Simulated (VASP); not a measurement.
# Si6Ru (C2/m) in VASP: single point with PBE

Aim: the single point of Si6Ru with PBE.

Everything below comes from runs of VASP 6.6.1. Logs are shortened: lines on timing, memory, paths and dates and some standing lists are left out, and cuts for length are marked.

**1. The cell of the first run**

The structure is monoclinic, space group C2/m (No. 12). The conventional cell has a = 4.957 Å, b = 6.402 Å, c = 6.753 Å, α = 90.00°, β = 95.09°, γ = 90.00°. Within 3.4 Å of Si (site symmetry 2/m) lie 10 Si at 2.55 to 3.38 Å. Within 3.4 Å of Si (site symmetry 2/m) lie 4 Ru at 2.48 to 3.20 Å and 10 Si at 2.59 to 3.38 Å. Si (site symmetry 1) has 10 Si at 2.48 to 3.42 Å and 2 Ru at 2.61 to 2.64 Å within 3.5 Å. Within 3.3 Å of Ru (site symmetry 2/m) lie 12 Si at 2.48 to 3.20 Å.

The cell was generated, and may not be a known phase.

**2. Single point, PBE**

INCAR reads:

```
  ALGO = Normal
  EDIFF = 1E-6
  ENCUT = 500
  GGA = PE
  GGA_COMPAT = False
  ISIF = 2
  ISMEAR = 0
  LASPH = True
  LCHARG = True
  LELF = True
  LREAL = False
  LVHAR = True
  LWAVE = False
  NBANDS = 28
  NELM = 120
  PREC = Accurate
  SIGMA = 0.2
```

KPOINTS reads:

```
k-points
0
Gamma
  4 4 3
```

POSCAR reads:

```
Si6Ru
1.0
    2.4434829183     -3.2011930184     -0.4145194039
    2.4434829183      3.2011930184     -0.4145194039
   -3.1714637539      0.0000000000      7.3608054049
Si Ru
6 1
Direct
    0.0000000000      0.0000000000      0.5000000000
    0.5000000000      0.5000000000      0.0000000000
    0.2829093595      0.7678664089      0.7509073126
    0.2321335911      0.7170906405      0.2490926874
    0.7170906405      0.2321335911      0.2490926874
    0.7678664089      0.2829093595      0.7509073126
    0.0000000000      0.0000000000      0.0000000000
```

Potentials or basis: VASP PAW PBE potentials, release 64 (Si, Ru_pv).

The run is started by

```bash
$ cat potpaw_PBE.64/Si/POTCAR potpaw_PBE.64/Ru_pv/POTCAR > POTCAR
$ mpirun -np 1 vasp_std > vasp.out
```

OUTCAR:

```text
EDIFF = 1E-6
   ENCUT = 500
   GGA = PE
   ISIF = 2
   ISMEAR = 0
   LASPH = True
   LREAL = False
   NELM = 120
   PREC = Accurate

 ion  position               nearest neighbor table
   1  0.000  0.000  0.500-   3 2.55   4 2.55   5 2.55   6 2.55   6 2.75   3 2.75   5 2.75   4 2.75

   2  0.500  0.500  0.000-   7 2.48   7 2.48   5 2.59   6 2.59   3 2.59   4 2.59   4 2.67   3 2.67
                             6 2.67   5 2.67   7 3.20   7 3.20
   3  0.283  0.768  0.751-   6 2.48   6 2.48   1 2.55   2 2.59   7 2.61   7 2.64   2 2.67   1 2.75
                             6 3.10
   4  0.232  0.717  0.249-   5 2.48   5 2.48   1 2.55   2 2.59   7 2.61   7 2.64   2 2.67   1 2.75
                             5 3.10
   5  0.717  0.232  0.249-   4 2.48   4 2.48   1 2.55   2 2.59   7 2.61   7 2.64   2 2.67   1 2.75
                             4 3.10
   6  0.768  0.283  0.751-   3 2.48   3 2.48   1 2.55   2 2.59   7 2.61   7 2.64   2 2.67   1 2.75
                             3 3.10
   7  0.000  0.000  0.000-   2 2.48   2 2.48   5 2.61   6 2.61   3 2.61   4 2.61   6 2.64   3 2.64
                             4 2.64   5 2.64   2 3.20   2 3.20

  Warning from LATTYP: Got some problem with cell dimensions!
  Tried to take original basis but could not verify dimensions!
  LATTYP: Found a base centered monoclinic cell.
 ALAT       =     4.9567873096
 B/A-ratio  =     1.2916402575
 C/A-ratio  =     1.3624328250
 COS(beta)  =    -0.0886794832

  Lattice vectors:

 A1 = (  -2.4434829183,   3.2011930184,   0.4145194039)
 A2 = (  -2.4434829183,  -3.2011930184,   0.4145194039)
 A3 = (   1.7155020827,   0.0000000000,   6.5317665971)

Analysis of symmetry for initial positions (statically):
=====================================================================
 Subroutine PRICEL returns:
 Original cell was already a primitive cell.

 Routine SETGRP: Setting up the symmetry group for a
 base centered monoclinic supercell.

 Subroutine GETGRP returns: Found  4 space group operations
 (whereof  4 operations were pure point group operations)
 out of a pool of  4 trial point group operations.

The static configuration has the point symmetry C_2h.

Analysis of symmetry for dynamics (positions and initial velocities):
=====================================================================
 Subroutine PRICEL returns:
 Original cell was already a primitive cell.

 Routine SETGRP: Setting up the symmetry group for a
 base centered monoclinic supercell.

 Subroutine GETGRP returns: Found  4 space group operations
 (whereof  4 operations were pure point group operations)
 out of a pool of  4 trial point group operations.

The dynamic configuration has the point symmetry C_2h.

 Subroutine INISYM returns: Found  4 space group operations
 (whereof  4 operations are pure point group operations),
 and found     1 'primitive' translations

----------------------------------------------------------------------------------------

                                     Primitive cell

  volume of cell :     106.7365

  direct lattice vectors                    reciprocal lattice vectors
     2.443482918 -3.201193018 -0.414519404     0.220761876 -0.156191769  0.095117076
     2.443482918  3.201193018 -0.414519404     0.220761876  0.156191769  0.095117076
    -3.171463754  0.000000000  7.360805405     0.024864149  0.000000000  0.146567622

  length of vectors
     4.048465370  4.048465370  8.014963415     0.286668681  0.286668681  0.148661676

  position of ions in fractional coordinates (direct lattice)
     0.000000000  0.000000000  0.500000000
     0.500000000  0.500000000  1.000000000
     0.282909360  0.767866409  0.750907313
     0.232133591  0.717090640  0.249092687
     0.717090640  0.232133591  0.249092687
     0.767866409  0.282909360  0.750907313
     0.000000000  0.000000000  0.000000000

  ion indices of the primitive-cell ions
   primitive index   ion index
                 1           1
                 2           2
                 3           3
                 4           4
                 5           5
                 6           6
                 7           7

----------------------------------------------------------------------------------------

 KPOINTS: k-points

Automatic generation of k-mesh.
 Grid dimensions read from file:
 generate k-points for:    4    4    3

 Generating k-lattice:

  Cartesian coordinates                     Fractional coordinates (reciprocal lattice)
     0.055190469 -0.039047942  0.023779269     0.250000000  0.000000000  0.000000000
     0.055190469  0.039047942  0.023779269     0.000000000  0.250000000  0.000000000
     0.008288050  0.000000000  0.048855874    -0.000000000 -0.000000000  0.333333333

  Length of vectors
     0.071667170  0.071667170  0.049553892

  Shift w.r.t. Gamma in fractional coordinates (k-lattice)
     0.000000000  0.000000000  0.000000000

 Subroutine IBZKPT returns following result:
 ===========================================

 Found     17 irreducible k-points:

 Following reciprocal coordinates:
            Coordinates               Weight
  0.000000  0.000000  0.000000      1.000000
  0.250000 -0.000000  0.000000      4.000000
  0.500000 -0.000000  0.000000      2.000000
  0.250000  0.250000  0.000000      2.000000
  0.500000  0.250000  0.000000      4.000000
 -0.250000  0.250000  0.000000      2.000000
[... 9 lines left out ...]
 -0.250000  0.500000  0.333333      4.000000
 -0.250000 -0.250000  0.333333      2.000000
   k-points           NKPTS =     17   k-points in BZ     NKDIM =     17   number of bands    NBANDS=     28
   number of dos      NEDOS =    301   number of ions     NIONS =      7
   total plane-waves  NPLWV =  54000
   dimension x,y,z NGX =    30 NGY =   30 NGZ =   60
   dimension x,y,z NGXF=    60 NGYF=   60 NGZF=  120
   ions per type =               6   1
   NGX,Y,Z   is equivalent  to a cutoff of  12.32, 12.32, 12.45 a.u.
   NGXF,Y,Z  is equivalent  to a cutoff of  24.64, 24.64, 24.89 a.u.
 SYSTEM =  unknown system
   PREC   = accura    normal or accurate (medium, high low for compatibility)
   ISTART =      0    job   : 0-new  1-cont  2-samecut
   ICHARG =      2    charge: 1-file 2-atom 10-const
   ISPIN  =      1    spin polarized calculation?
   LNONCOLLINEAR =      F non collinear calculations
   LSORBIT =      F    spin-orbit coupling
   LASPH  =      T    aspherical Exc in radial PAW
   ENCUT  =  500.0 eV  36.75 Ry    6.06 a.u.   7.38  7.38 14.61*2*pi/ulx,y,z
   NELM   =    120;   NELMIN=  2; NELMDL= -5     # of ELM steps
   EDIFF  = 0.1E-05   stopping-criterion for ELM
   LREAL  =      F    real-space projection
   EDIFFG = 0.1E-04   stopping-criterion for IOM
   NSW    =      0    number of steps for IOM
   IBRION =     -1    ionic relax: 0-MD 1-quasi-New 2-CG
   NFREE  =      0    steps in history (QN), initial steepest desc. (CG)
   ISIF   =      2    stress and relaxation
   ISYM   =      2    0-nonsym 1-usesym 2-fastsym
   POTIM  = 0.5000    time-step for ionic-motion
   TEBEG  =    0.0;   TEEND  =   0.0 temperature during run
   PSTRESS=    0.0 pullay stress
   NELECT =      38.0000    total number of electrons
   NUPDOWN=      -1.0000    fix difference up-down
   EMIN   =  10.00;   EMAX   =-10.00  energy-range for DOS
   EFERMI =   0.00;   METHOD = LEGACY
   ISMEAR =     0;   SIGMA  =   0.20  broadening in eV -4-tet -1-fermi 0-gaus
   EFERMI_NEDOS =   21; number of points for ismear=-14 and -15
   IALGO  =     38    algorithm
   IMIX   =      4    mixing-type and parameters
     AMIX     =   0.40;   BMIX     =  1.00
     AMIX_MAG =   1.60;   BMIX_MAG =  1.00
  volume/ion in A,a.u.               =      15.25       102.90
  Fermi-wavevector in a.u.,A,eV,Ry     =   1.160286  2.192622 18.317023  1.346263
  Thomas-Fermi vector in A             =   2.296870
   LORBIT       =      0    0 simple, 1 ext, 2 COOP (PROOUT), +10 PAW based schemes
   GGA     = PE    functional components
   LHFCALC =     F    Hartree Fock is set to
   AEXX    =    0.0000 exact exchange contribution
   IVDW    =     0    specifies the selected vdW correction
   LEPSILON=     F    determine dielectric tensor
   LRPA    =     F    only Hartree local field effects (RPA)
 non-spin polarized calculation
 Gauss-broadening in eV      SIGMA  =   0.20
  energy-cutoff  :      500.00
  volume of cell :      106.74
 maximum number of plane-waves:      2727
 NGX is ok and might be reduce to    30

 number of electron      37.9999997 magnetization

 Free energy of the ion-electron system (eV)
  ---------------------------------------------------
  ext. energy  EPLUGINS =         0.00000000
  ---------------------------------------------------
  free energy    TOTEN  =       -40.30565713 eV

  energy without entropy =      -40.27453022  energy(sigma->0) =      -40.29009368

 E-fermi :   9.6359     XC(G=0): -11.1533

 val. band max:        9.5601725284   @ k =  -0.2500   0.0000   0.3333
 cond. band min:       9.7491241560   @ k =   0.0000   0.0000   0.0000
 fundamental gap:      0.1889516276
 Fermi energy:         9.6359185863

 k-point     1 :       0.0000    0.0000    0.0000
  band No.  band energies     occupation
      1     -33.2892      2.00000
      2     -33.1605      2.00000
      3     -33.0869      2.00000
      4      -4.1699      2.00000
      5      -1.4878      2.00000
      6      -0.2351      2.00000
[... 20 lines left out ...]
     27      13.2568      0.00000
     28      14.1376      0.00000

 k-point     2 :       0.2500   -0.0000    0.0000
  band No.  band energies     occupation
      1     -33.2911      2.00000
      2     -33.1601      2.00000
      3     -33.0891      2.00000
      4      -3.4609      2.00000
      5      -1.7013      2.00000
      6       1.1122      2.00000
[... 20 lines left out ...]
     27      13.3598      0.00000
     28      14.4070      0.00000

 k-point     3 :       0.5000   -0.0000    0.0000
  band No.  band energies     occupation
      1     -33.2930      2.00000
      2     -33.1597      2.00000
      3     -33.0913      2.00000
      4      -1.8986      2.00000
      5      -1.5195      2.00000
      6      -0.6767      2.00000
[... 20 lines left out ...]
     27      13.7334      0.00000
     28      14.5990      0.00000

 k-point     4 :       0.2500    0.2500    0.0000
  band No.  band energies     occupation
      1     -33.2930      2.00000
      2     -33.1597      2.00000
      3     -33.0914      2.00000
      4      -2.3171      2.00000
      5      -1.6657      2.00000
      6       0.5239      2.00000
[... 20 lines left out ...]
     27      13.6216      0.00000
     28      13.9102      0.00000

 k-point     5 :       0.5000    0.2500    0.0000
  band No.  band energies     occupation
      1     -33.2936      2.00000
      2     -33.1593      2.00000
      3     -33.0936      2.00000
      4      -1.9670      2.00000
      5      -0.5304      2.00000
      6      -0.3158      2.00000
[... 20 lines left out ...]
     27      15.0442      0.00000
     28      15.4373      0.00000

 k-point     6 :      -0.2500    0.2500    0.0000
  band No.  band energies     occupation
      1     -33.2917      2.00000
      2     -33.1597      2.00000
      3     -33.0914      2.00000
      4      -3.3248      2.00000
      5      -0.8448      2.00000
      6       0.4849      2.00000
[... 246 lines left out ...]
      5      -1.8631      2.00000
      6       1.5761      2.00000
[... 20 lines left out ...]
     27      13.5704      0.00000
     28      14.8614      0.00000

 k-point    15 :       0.5000    0.5000    0.3333
  band No.  band energies     occupation
      1     -33.2941      2.00000
      2     -33.1590      2.00000
      3     -33.0958      2.00000
      4      -0.8460      2.00000
      5      -0.8397      2.00000
      6      -0.1442      2.00000
[... 20 lines left out ...]
     27      15.2886      0.00000
     28      15.3652      0.00000

 k-point    16 :      -0.2500    0.5000    0.3333
  band No.  band energies     occupation
      1     -33.2936      2.00000
      2     -33.1593      2.00000
      3     -33.0936      2.00000
      4      -1.7071      2.00000
      5      -1.0613      2.00000
      6      -0.2272      2.00000
[... 20 lines left out ...]
     27      15.2293      0.00000
     28      15.5016      0.00000

 k-point    17 :      -0.2500   -0.2500    0.3333
  band No.  band energies     occupation
      1     -33.2930      2.00000
      2     -33.1597      2.00000
      3     -33.0914      2.00000
      4      -2.7465      2.00000
      5      -0.5386      2.00000
      6       0.2646      2.00000
[... 20 lines left out ...]
     27      13.3632      0.00000
     28      14.1405      0.00000

------------------------ aborting loop because EDIFF is reached ----------------------------------------

  FORCE on cell =-STRESS in cart. coord.  units (eV):
  Direction    XX          YY          ZZ          XY          YZ          ZX
  --------------------------------------------------------------------------------------
  -------------------------------------------------------------------------------------
  Total        0.3879035      0.1493774      0.1493523      0.0000000      0.0000000     -0.0534756
  in kB        5.8226567      2.2422419      2.2418642      0.0000000      0.0000000     -0.8027001
  external PRESSURE =       3.4355876 kB  Pullay stress =       0.0000000 kB

 VOLUME and BASIS-vectors are now :
 -----------------------------------------------------------------------------
  energy-cutoff  :      500.00
  volume of cell :      106.74
      direct lattice vectors                 reciprocal lattice vectors
     2.443482918 -3.201193018 -0.414519404     0.220761876 -0.156191769  0.095117076
     2.443482918  3.201193018 -0.414519404     0.220761876  0.156191769  0.095117076
    -3.171463754  0.000000000  7.360805405     0.024864149  0.000000000  0.146567622

 POSITION                                       TOTAL-FORCE (eV/Angst)
 -----------------------------------------------------------------------------------
     -1.58573      0.00000      3.68040        -0.000000      0.000000      0.000000
      2.44348      0.00000     -0.41452        -0.000000      0.000000      0.000000
      0.18608      1.55244      5.09172        -0.003536      0.013062     -0.007285
      1.52942      1.55244      1.44005         0.003536      0.013062      0.007285
      1.52942     -1.55244      1.44005         0.003536     -0.013062      0.007285
      0.18608     -1.55244      5.09172        -0.003536     -0.013062     -0.007285
      0.00000      0.00000      0.00000        -0.000000      0.000000      0.000000
 -----------------------------------------------------------------------------------
    total drift:                                0.000000      0.000000     -0.000000

  FREE ENERGIE OF THE ION-ELECTRON SYSTEM (eV)
  ---------------------------------------------------
  free  energy   TOTEN  =       -40.3056571303 eV

  energy  without entropy=      -40.2745302197  energy(sigma->0) =      -40.29009368
```

It took 49 s on 1 thread of Intel Xeon 8481C, shared host; peak memory 0.23 GiB.

Results:

| Property | Result |
| --- | --- |
| Free energy | -40.3057 eV |
| Pressure | 0.3 GPa |
| Largest force | 0.015 eV/Å |
| Band gap on the k mesh | zero (bands 19 and 20 overlap by 0.76 eV) |

Forces on the atoms (eV/Å):
```
Si   0.000  0.000  0.000
Si   0.000  0.000  0.000
Si  -0.004  0.013 -0.007
Si   0.004  0.013  0.007
Si   0.004 -0.013  0.007
Si  -0.004 -0.013 -0.007
Ru   0.000  0.000  0.000
```

Stress tensor (GPa, compression positive):
```
 0.58  0.00 -0.08
 0.00  0.22  0.00
-0.08  0.00  0.22
```

Levels at points of the mesh, in eV from the Fermi level:
| k point | band 17 | band 18 | band 19 | band 20 | band 21 | band 22 |
| --- | --- | --- | --- | --- | --- | --- |
| (0.00, 0.00, 0.00) | -1.70 | -0.77 | -0.76 | -0.33 | -0.28 | 0.11 |
| (0.50, 0.00, 0.00) | -1.66 | -1.20 | -0.76 | 0.52 | 0.64 | 1.96 |
| (0.50, 0.50, 0.00) | -1.98 | -1.03 | -0.78 | 0.66 | 1.30 | 2.37 |

Caveat: the k points lie up to 0.41 Å⁻¹ apart, too coarse for converged energies and pressures of a metal.

The gap in the log of VASP goes by the Fermi energy; the results here count the filled bands.